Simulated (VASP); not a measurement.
Here is a VASP 6.6.1 calculation.

The input INCAR:

```
PREC = Accurate
ENCUT = 600
EDIFF = 1E-6
ISMEAR = -1
SIGMA = 0.06122561905347299
LREAL = False
LASPH = True
NELM = 200
ALGO = Normal
ISIF = 2
LWAVE = False
LCHARG = True
GGA = PE
LELF = True
LVHAR = True
NBANDS = 18
GGA_COMPAT = False
LMAXMIX = 6
```

KPOINTS

```
regular mesh
0
Gamma
  39 39 39
```

POSCAR

```
EuO
1.0
    0.0000000000      2.3749844948      2.3749844948
    2.3749844948      0.0000000000      2.3749844948
    2.3749844948      2.3749844948      0.0000000000
Eu O
1 1
Direct
    0.0000000000      0.0000000000      0.0000000000
    0.5000000000      0.5000000000      0.5000000000
```

Potentials or basis: VASP PAW PBE potentials, release 64 (Eu, O).

Command:

```sh
$ cat potpaw_PBE.64/Eu/POTCAR potpaw_PBE.64/O/POTCAR > POTCAR
$ mpirun -np 1 vasp_std > vasp.out
```

Question: What does it give for the pressure?

Answer: 9.7 GPa.

Question: Predict the band gap on the k mesh.

Answer: Zero (an odd number of electrons rules out a gap without spin polarisation).

Caveat: the cell stands under pressure; spin-orbit coupling is left out, which moves the levels of the heavy elements; an odd number of electrons without spin polarisation forces a metal; a magnetic or distorted state may lie lower; the run has no spin polarisation; semilocal functionals describe open f shells poorly, which spoils levels, moments and volumes. With open d or f shells a metallic result of PBE can be an artefact of self-interaction; +U or a hybrid may open a gap.

The PBE single point behind this (2 atoms in its input) took 26 min (wall time) on one MPI rank of Intel Xeon 6975P-C (Granite Rapids). The host was shared with other jobs.
